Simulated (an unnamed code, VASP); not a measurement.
Two plane-wave programs on MgI2

```
CELL_PARAMETERS angstrom
4.14000 0.00000 0.00000
-2.07000 3.58535 0.00000
0.00000 0.00000 6.88000
ATOMIC_POSITIONS crystal
I 0.66667 0.33333 0.75000
I 0.33333 0.66667 0.25000
Mg 0.00000 0.00000 0.00000
```

Alike in both runs: task single point; functional r2SCAN; k mesh 8 × 8 × 4; occupations fermi-dirac, width 0.05 eV; no spin polarisation.

```csv
,VASP,unnamed code
version,VASP 6.6.1,unnamed code
potentials or method,"VASP PAW PBE potentials, release 64 (I, Mg)",unnamed-code PAW
plane-wave cutoff (eV),520,500
valence electrons in the cell,16,44
```

The unnamed code gave:

* gap on the k mesh at the Fermi level (eV): 4.12
* least direct gap on the mesh (eV): 4.46
* pressure (GPa): 0.1
* traceless stress, the component that is largest in VASP (GPa): -0.53
* rms of the force components (eV/Å): 0.141

Task: Which values does VASP return?

Result: gap on the k mesh at the Fermi level (eV): 4.09; least direct gap on the mesh (eV): 4.44; pressure (GPa): 0.0; traceless stress, the component that is largest in VASP (GPa): -0.52; rms of the force components (eV/Å): 0.150.

VASP's potentials were made for PBE, not for r2SCAN. Atom by atom the forces differ by 0.008 eV/Å (rms over components). The functional is the same, so the differences come from potentials, cutoffs and numerics. VASP's potentials hold 16 valence electrons a cell and the unnamed code's 44, so a difference there can come from the potentials and not from the codes.

Spin-orbit coupling is off throughout.

Run times:

|  | VASP | unnamed code |
| --- | --- | --- |
| wall time | not given | 30 s |
| run on | 1 core | 2 threads |
| processor | Intel Xeon Platinum 8259CL (Skylake/Cascade Lake) | Intel Xeon at 2.5 GHz (Skylake/Cascade Lake) |
| launch command | `mpirun -np 1 vasp_std > vasp.out` | `dft run input.yaml --threads 2 --pin off --max-ram 5632MiB --backend cpu --events-out ev --progress --plain --runs-dir out` |

Each time is that of a single run on a shared host, so it is rough. A run may also have computed things that aren't shown. The unnamed code was a development build.
